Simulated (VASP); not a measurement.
# Ta in VASP: notebook

Runs on Ta. Level: PBE. Tasks: single point.

Everything below comes from runs of VASP 6.6.1. Logs are shortened: lines on timing, memory, paths and dates and some standing lists are left out, and cuts for length are marked.

### 1 The cell of the first run

The cell holds a slab with vacuum, 6 atoms: a = 4.694 Å, b = 4.694 Å, c = 21.488 Å, α = 90.00°, β = 90.00°, γ = 120.00°.

### 2 Single point, PBE

File INCAR:

```
ALGO = Normal ; DIPOL = 0.5 0.5 0.293
EDIFF = 1E-6 ; ENCUT = 400
GGA = PE ; GGA_COMPAT = F
IDIPOL = 3 ; ISIF = 2
ISMEAR = 0 ; LASPH = T
LCHARG = F ; LDIPOL = T
LREAL = F ; LWAVE = F
NBANDS = 42 ; NELM = 120
NELMDL = -8 ; PREC = Accurate
SIGMA = 0.1
```

File KPOINTS:

```
k-points
0
Gamma
  6 6 1
```

File POSCAR:

```
Ta
1.0
    4.6937283341      0.0000000000      0.0000000000
   -2.3468641670      4.0648879758      0.0000000000
    0.0000000000      0.0000000000     21.4881921123
Ta
6
Direct
    0.6666666667      0.3333333333      0.1861487453
    0.3333333333      0.6666666667      0.2307361763
    0.0000000000      0.0000000000      0.2753236074
    0.6666666667      0.3333333333      0.3164374187
    0.3333333333      0.6666666667      0.3553085563
    0.0000000000      0.0000000000      0.3950165778
```

Potentials or basis: VASP PAW PBE potentials, release 64 (Ta_pv).

Started as:

```bash
$ cat potpaw_PBE.64/Ta_pv/POTCAR > POTCAR
$ mpirun -np 1 vasp_std > vasp.out
```

OUTCAR:

```text
EDIFF = 1E-6
   ENCUT = 400
   GGA = PE
   ISIF = 2
   ISMEAR = 0
   LASPH = T
   LREAL = F
   NELM = 120
   NELMDL = -8
   PREC = Accurate

 ion  position               nearest neighbor table
   1  0.667  0.333  0.186-   4 2.80   2 2.87   2 2.87   2 2.87   3 3.32   3 3.32   3 3.32
   2  0.333  0.667  0.231-   5 2.68   1 2.87   1 2.87   3 2.87   1 2.87   3 2.87   3 2.87   4 3.28
                             4 3.28   4 3.28
   3  0.000  0.000  0.275-   6 2.57   4 2.85   4 2.85   4 2.85   2 2.87   2 2.87   2 2.87   5 3.21
                             5 3.21   5 3.21   1 3.32   1 3.32   1 3.32
   4  0.667  0.333  0.316-   1 2.80   5 2.84   5 2.84   5 2.84   3 2.85   3 2.85   3 2.85   6 3.19
                             6 3.19   6 3.19   2 3.28   2 3.28   2 3.28
   5  0.333  0.667  0.355-   2 2.68   4 2.84   4 2.84   4 2.84   6 2.84   6 2.84   6 2.84   3 3.21
                             3 3.21   3 3.21
   6  0.000  0.000  0.395-   3 2.57   5 2.84   5 2.84   5 2.84   4 3.19   4 3.19   4 3.19

  LATTYP: Found a hexagonal cell.
 ALAT       =     4.6937283341
 C/A-ratio  =     4.5780647244

  Lattice vectors:

 A1 = (   4.6937283341,   0.0000000000,   0.0000000000)
 A2 = (  -2.3468641670,   4.0648879758,   0.0000000000)
 A3 = (   0.0000000000,   0.0000000000,  21.4881921123)

Analysis of symmetry for initial positions (statically):
=====================================================================
 Subroutine PRICEL returns:
 Original cell was already a primitive cell.

 Routine SETGRP: Setting up the symmetry group for a
 hexagonal supercell.

 Subroutine GETGRP returns: Found  6 space group operations
 (whereof  6 operations were pure point group operations)
 out of a pool of 24 trial point group operations.

The static configuration has the point symmetry C_3v.

Analysis of symmetry for dynamics (positions and initial velocities):
=====================================================================
 Subroutine PRICEL returns:
 Original cell was already a primitive cell.

 Routine SETGRP: Setting up the symmetry group for a
 hexagonal supercell.

 Subroutine GETGRP returns: Found  6 space group operations
 (whereof  6 operations were pure point group operations)
 out of a pool of 24 trial point group operations.

The dynamic configuration has the point symmetry C_3v.

 Subroutine INISYM returns: Found  6 space group operations
 (whereof  6 operations are pure point group operations),
 and found     1 'primitive' translations

----------------------------------------------------------------------------------------

                                     Primitive cell

  volume of cell :     409.9835

  direct lattice vectors                    reciprocal lattice vectors
     4.693728334  0.000000000  0.000000000     0.213050251  0.123004620  0.000000000
    -2.346864167  4.064887976  0.000000000     0.000000000  0.246009240  0.000000000
     0.000000000  0.000000000 21.488192112     0.000000000  0.000000000  0.046537186

  length of vectors
     4.693728334  4.693728334 21.488192112     0.246009240  0.246009240  0.046537186

  position of ions in fractional coordinates (direct lattice)
     0.666666667  0.333333333  0.186148745
     0.333333333  0.666666667  0.230736176
     0.000000000  0.000000000  0.275323607
     0.666666667  0.333333333  0.316437419
     0.333333333  0.666666667  0.355308556
     0.000000000  0.000000000  0.395016578

  ion indices of the primitive-cell ions
   primitive index   ion index
                 1           1
                 2           2
                 3           3
                 4           4
                 5           5
                 6           6

----------------------------------------------------------------------------------------

 KPOINTS: k-points

Automatic generation of k-mesh.
 Grid dimensions read from file:
 generate k-points for:    6    6    1

 Generating k-lattice:

  Cartesian coordinates                     Fractional coordinates (reciprocal lattice)
     0.035508375  0.020500770  0.000000000     0.166666667  0.000000000  0.000000000
     0.000000000  0.041001540  0.000000000     0.000000000  0.166666667  0.000000000
     0.000000000  0.000000000  0.046537186     0.000000000  0.000000000  1.000000000

  Length of vectors
     0.041001540  0.041001540  0.046537186

  Shift w.r.t. Gamma in fractional coordinates (k-lattice)
     0.000000000  0.000000000  0.000000000

 Subroutine IBZKPT returns following result:
 ===========================================

 Found      7 irreducible k-points:

 Following reciprocal coordinates:
            Coordinates               Weight
  0.000000  0.000000  0.000000      1.000000
  0.166667 -0.000000  0.000000      6.000000
  0.333333  0.000000  0.000000      6.000000
  0.500000  0.000000  0.000000      3.000000
  0.166667  0.166667  0.000000      6.000000
  0.333333  0.166667  0.000000     12.000000
  0.333333  0.333333  0.000000      2.000000
   k-points           NKPTS =      7   k-points in BZ     NKDIM =      7   number of bands    NBANDS=     42
   number of dos      NEDOS =    301   number of ions     NIONS =      6
   total plane-waves  NPLWV = 143360
   dimension x,y,z NGX =    32 NGY =   32 NGZ =  140
   dimension x,y,z NGXF=    64 NGYF=   64 NGZF=  280
   ions per type =               6
   NGX,Y,Z   is equivalent  to a cutoff of  11.33, 11.33, 10.83 a.u.
   NGXF,Y,Z  is equivalent  to a cutoff of  22.67, 22.67, 21.66 a.u.
 SYSTEM =  unknown system
   PREC   = accura    normal or accurate (medium, high low for compatibility)
   ISTART =      0    job   : 0-new  1-cont  2-samecut
   ICHARG =      2    charge: 1-file 2-atom 10-const
   ISPIN  =      1    spin polarized calculation?
   LNONCOLLINEAR =      F non collinear calculations
   LSORBIT =      F    spin-orbit coupling
   LASPH  =      T    aspherical Exc in radial PAW
   ENCUT  =  400.0 eV  29.40 Ry    5.42 a.u.   7.65  7.65 35.04*2*pi/ulx,y,z
   NELM   =    120;   NELMIN=  2; NELMDL= -8     # of ELM steps
   EDIFF  = 0.1E-05   stopping-criterion for ELM
   LREAL  =      F    real-space projection
   EDIFFG = 0.1E-04   stopping-criterion for IOM
   NSW    =      0    number of steps for IOM
   IBRION =     -1    ionic relax: 0-MD 1-quasi-New 2-CG
   NFREE  =      0    steps in history (QN), initial steepest desc. (CG)
   ISIF   =      2    stress and relaxation
   ISYM   =      2    0-nonsym 1-usesym 2-fastsym
   POTIM  = 0.5000    time-step for ionic-motion
   TEBEG  =    0.0;   TEEND  =   0.0 temperature during run
   PSTRESS=    0.0 pullay stress
   NELECT =      66.0000    total number of electrons
   NUPDOWN=      -1.0000    fix difference up-down
   EMIN   =  10.00;   EMAX   =-10.00  energy-range for DOS
   EFERMI =   0.00;   METHOD = LEGACY
   ISMEAR =     0;   SIGMA  =   0.10  broadening in eV -4-tet -1-fermi 0-gaus
   EFERMI_NEDOS =   21; number of points for ismear=-14 and -15
   IALGO  =     38    algorithm
   IMIX   =      4    mixing-type and parameters
     AMIX     =   0.40;   BMIX     =  1.00
     AMIX_MAG =   1.60;   BMIX_MAG =  1.00
  volume/ion in A,a.u.               =      68.33       461.12
  Fermi-wavevector in a.u.,A,eV,Ry     =   0.890569  1.682930 10.790948  0.793112
  Thomas-Fermi vector in A             =   2.012276
   LORBIT       =      0    0 simple, 1 ext, 2 COOP (PROOUT), +10 PAW based schemes
   GGA     = PE    functional components
   LHFCALC =     F    Hartree Fock is set to
   AEXX    =    0.0000 exact exchange contribution
   IVDW    =     0    specifies the selected vdW correction
   LEPSILON=     F    determine dielectric tensor
   LRPA    =     F    only Hartree local field effects (RPA)
 non-spin polarized calculation
 Gauss-broadening in eV      SIGMA  =   0.10
  energy-cutoff  :      400.00
  volume of cell :      409.98
 maximum number of plane-waves:      7517
 NGX is ok and might be reduce to    32

 dipolmoment           0.000000      0.000000     -0.002835 electrons x Angstroem

 number of electron      65.9999997 magnetization

 dipolmoment           0.000000      0.000000      0.017558 electrons x Angstroem

 Free energy of the ion-electron system (eV)
  ---------------------------------------------------
  ext. energy  EPLUGINS =         0.00000000
  ---------------------------------------------------
  free energy    TOTEN  =       -64.05933416 eV

  energy without entropy =      -64.03059919  energy(sigma->0) =      -64.04496668

 E-fermi :  -0.9968     XC(G=0):  -4.3983

 val. band max:       -1.0261222395   @ k =   0.3333   0.3333   0.0000
 cond. band min:      -0.9869945357   @ k =   0.3333   0.3333   0.0000
 fundamental gap:      0.0391277038
 Fermi energy:        -0.9968249688

 k-point     1 :       0.0000    0.0000    0.0000
  band No.  band energies     occupation
      1     -35.7118      2.00000
      2     -35.6032      2.00000
      3     -35.3816      2.00000
      4     -35.3816      2.00000
      5     -35.2362      2.00000
      6     -35.2362      2.00000
[... 34 lines left out ...]
     41       1.5285      0.00000
     42       1.5285      0.00000

 k-point     2 :       0.1667   -0.0000    0.0000
  band No.  band energies     occupation
      1     -35.7186      2.00000
      2     -35.6156      2.00000
      3     -35.4176      2.00000
      4     -35.3935      2.00000
      5     -35.3084      2.00000
      6     -35.2807      2.00000
[... 34 lines left out ...]
     41       1.4014      0.00000
     42       1.4836      0.00000

 k-point     3 :       0.3333    0.0000    0.0000
  band No.  band energies     occupation
      1     -35.7339      2.00000
      2     -35.6446      2.00000
      3     -35.4902      2.00000
      4     -35.3801      2.00000
      5     -35.3474      2.00000
      6     -35.2690      2.00000
[... 132 lines left out ...]
      4     -35.3783      2.00000
      5     -35.3517      2.00000
      6     -35.2608      2.00000
[... 34 lines left out ...]
     41       1.0483      0.00000
     42       1.2645      0.00000

 k-point     7 :       0.3333    0.3333    0.0000
  band No.  band energies     occupation
      1     -35.7405      2.00000
      2     -35.6867      2.00000
      3     -35.4245      2.00000
      4     -35.3575      2.00000
      5     -35.3484      2.00000
      6     -35.3030      2.00000
[... 34 lines left out ...]
     41       0.9661      0.00000
     42       1.0262      0.00000

------------------------ aborting loop because EDIFF is reached ----------------------------------------

 vacuum level on the upper side and lower side of the slab       (xc-potential included)        -0.068        -0.220

  FORCE on cell =-STRESS in cart. coord.  units (eV):
  Direction    XX          YY          ZZ          XY          YZ          ZX
  --------------------------------------------------------------------------------------
  -------------------------------------------------------------------------------------
  Total       -4.8719500     -4.8719500     -3.5434777     -0.0000000     -0.0000000      0.0000000
  in kB      -19.0391256    -19.0391256    -13.8475799     -0.0000000     -0.0000000      0.0000000
  external PRESSURE =     -17.3086103 kB  Pullay stress =       0.0000000 kB

 VOLUME and BASIS-vectors are now :
 -----------------------------------------------------------------------------
  energy-cutoff  :      400.00
  volume of cell :      409.98
      direct lattice vectors                 reciprocal lattice vectors
     4.693728334  0.000000000  0.000000000     0.213050251  0.123004620  0.000000000
    -2.346864167  4.064887976  0.000000000     0.000000000  0.246009240  0.000000000
     0.000000000  0.000000000 21.488192112     0.000000000  0.000000000  0.046537186

 POSITION                                       TOTAL-FORCE (eV/Angst)
 -----------------------------------------------------------------------------------
      2.34686      1.35496      4.00000         0.000000      0.000000      1.909185
     -0.00000      2.70993      4.95810        -0.000000     -0.000000     -0.198736
      0.00000      0.00000      5.91621         0.000000     -0.000000     -1.709658
      2.34686      1.35496      6.79967        -0.000000      0.000000     -0.011974
     -0.00000      2.70993      7.63494        -0.000000      0.000000      0.023540
      0.00000      0.00000      8.48819        -0.000000     -0.000000     -0.012356
 -----------------------------------------------------------------------------------
    total drift:                               -0.000000      0.000000      0.000333

  FREE ENERGIE OF THE ION-ELECTRON SYSTEM (eV)
  ---------------------------------------------------
  free  energy   TOTEN  =       -64.0593341636 eV

  energy  without entropy=      -64.0305991911  energy(sigma->0) =      -64.04496668

 vacuum level on the upper side and lower side of the slab         2.476         2.323
```

Run time: 5 min. Hardware: 1 thread of Intel Xeon 8481C, shared host; peak memory 0.35 GiB.

What came out:

| Quantity | Value |
| --- | --- |
| Free energy | -64.0593 eV |
| Largest force | 1.909 eV/Å |

Forces on the atoms (eV/Å):
```
Ta   0.000  0.000  1.909
Ta   0.000  0.000 -0.199
Ta   0.000  0.000 -1.710
Ta   0.000  0.000 -0.012
Ta   0.000  0.000  0.024
Ta   0.000  0.000 -0.012
```

Caveat: spin-orbit coupling is left out, which moves the levels of the heavy elements.

### 3 Single point, PBE

File INCAR:

```
SYSTEM = Ta
ALGO = Normal
DIPOL = 0.5 0.5 0.293
EDIFF = 1E-6
ENCUT = 400
GGA = PE
GGA_COMPAT = .False.
IDIPOL = 3
ISIF = 2
ISMEAR = 0
LASPH = .True.
LCHARG = .True.
LDIPOL = .True.
LELF = .True.
LREAL = .False.
LVACPOTAV = .True.
LVHAR = .True.
LWAVE = .False.
NBANDS = 42
NELM = 120
NELMDL = -8
PREC = Accurate
SIGMA = 0.1
```

File KPOINTS:

```
k-points
0
Gamma
  6 6 1
  0 0 0
```

POSCAR is that of step 2.

Potentials or basis: VASP PAW PBE potentials, release 64 (Ta_pv).

Started as:

```bash
$ cat potpaw_PBE.64/Ta_pv/POTCAR > POTCAR
$ mpirun -np 1 vasp_std > vasp.out
```

OUTCAR:

```text
SYSTEM = Ta
   EDIFF = 1E-6
   ENCUT = 400
   GGA = PE
   ISIF = 2
   ISMEAR = 0
   LASPH = .True.
   LREAL = .False.
   NELM = 120
   NELMDL = -8
   PREC = Accurate

 ion  position               nearest neighbor table
   1  0.667  0.333  0.186-   4 2.80   2 2.87   2 2.87   2 2.87   3 3.32   3 3.32   3 3.32
   2  0.333  0.667  0.231-   5 2.68   1 2.87   1 2.87   3 2.87   1 2.87   3 2.87   3 2.87   4 3.28
                             4 3.28   4 3.28
   3  0.000  0.000  0.275-   6 2.57   4 2.85   4 2.85   4 2.85   2 2.87   2 2.87   2 2.87   5 3.21
                             5 3.21   5 3.21   1 3.32   1 3.32   1 3.32
   4  0.667  0.333  0.316-   1 2.80   5 2.84   5 2.84   5 2.84   3 2.85   3 2.85   3 2.85   6 3.19
                             6 3.19   6 3.19   2 3.28   2 3.28   2 3.28
   5  0.333  0.667  0.355-   2 2.68   4 2.84   4 2.84   4 2.84   6 2.84   6 2.84   6 2.84   3 3.21
                             3 3.21   3 3.21
   6  0.000  0.000  0.395-   3 2.57   5 2.84   5 2.84   5 2.84   4 3.19   4 3.19   4 3.19

  LATTYP: Found a hexagonal cell.
 ALAT       =     4.6937283341
 C/A-ratio  =     4.5780647244

  Lattice vectors:

 A1 = (   4.6937283341,   0.0000000000,   0.0000000000)
[... 177 lines left out ...]
 Fermi energy:        -0.9968249688

 k-point     1 :       0.0000    0.0000    0.0000
  band No.  band energies     occupation
      1     -35.7118      2.00000
      2     -35.6032      2.00000
      3     -35.3816      2.00000
      4     -35.3816      2.00000
      5     -35.2362      2.00000
      6     -35.2362      2.00000
[... 304 lines left out ...]
     41       0.9661      0.00000
     42       1.0262      0.00000

------------------------ aborting loop because EDIFF is reached ----------------------------------------

  FORCE on cell =-STRESS in cart. coord.  units (eV):
  Direction    XX          YY          ZZ          XY          YZ          ZX
  --------------------------------------------------------------------------------------
  -------------------------------------------------------------------------------------
  Total       -4.8719500     -4.8719500     -3.5434777     -0.0000000     -0.0000000      0.0000000
  in kB      -19.0391256    -19.0391256    -13.8475799     -0.0000000     -0.0000000      0.0000000
  external PRESSURE =     -17.3086103 kB  Pullay stress =       0.0000000 kB

 VOLUME and BASIS-vectors are now :
 -----------------------------------------------------------------------------
  energy-cutoff  :      400.00
  volume of cell :      409.98
      direct lattice vectors                 reciprocal lattice vectors
     4.693728334  0.000000000  0.000000000     0.213050251  0.123004620  0.000000000
    -2.346864167  4.064887976  0.000000000     0.000000000  0.246009240  0.000000000
     0.000000000  0.000000000 21.488192112     0.000000000  0.000000000  0.046537186

 POSITION                                       TOTAL-FORCE (eV/Angst)
 -----------------------------------------------------------------------------------
      2.34686      1.35496      4.00000         0.000000      0.000000      1.909185
     -0.00000      2.70993      4.95810        -0.000000     -0.000000     -0.198736
      0.00000      0.00000      5.91621         0.000000     -0.000000     -1.709658
      2.34686      1.35496      6.79967        -0.000000      0.000000     -0.011974
     -0.00000      2.70993      7.63494        -0.000000      0.000000      0.023540
      0.00000      0.00000      8.48819        -0.000000     -0.000000     -0.012356
 -----------------------------------------------------------------------------------
    total drift:                               -0.000000      0.000000      0.000333

  FREE ENERGIE OF THE ION-ELECTRON SYSTEM (eV)
  ---------------------------------------------------
  free  energy   TOTEN  =       -64.0593341636 eV

  energy  without entropy=      -64.0305991911  energy(sigma->0) =      -64.04496668

 vacuum level on the upper side and lower side of the slab         2.594         2.427
```

Wall time 4.9 min (1 thread of Intel Xeon 8481C, shared host); peak memory 0.35 GiB.

Results:

```
Free energy   : -64.0593 eV
Largest force : 1.909 eV/Å
```

Forces on the atoms (eV/Å):
```
Ta   0.000  0.000  1.909
Ta   0.000  0.000 -0.199
Ta   0.000  0.000 -1.710
Ta   0.000  0.000 -0.012
Ta   0.000  0.000  0.024
Ta   0.000  0.000 -0.012
```

Caveat: spin-orbit coupling is left out, which moves the levels of the heavy elements.
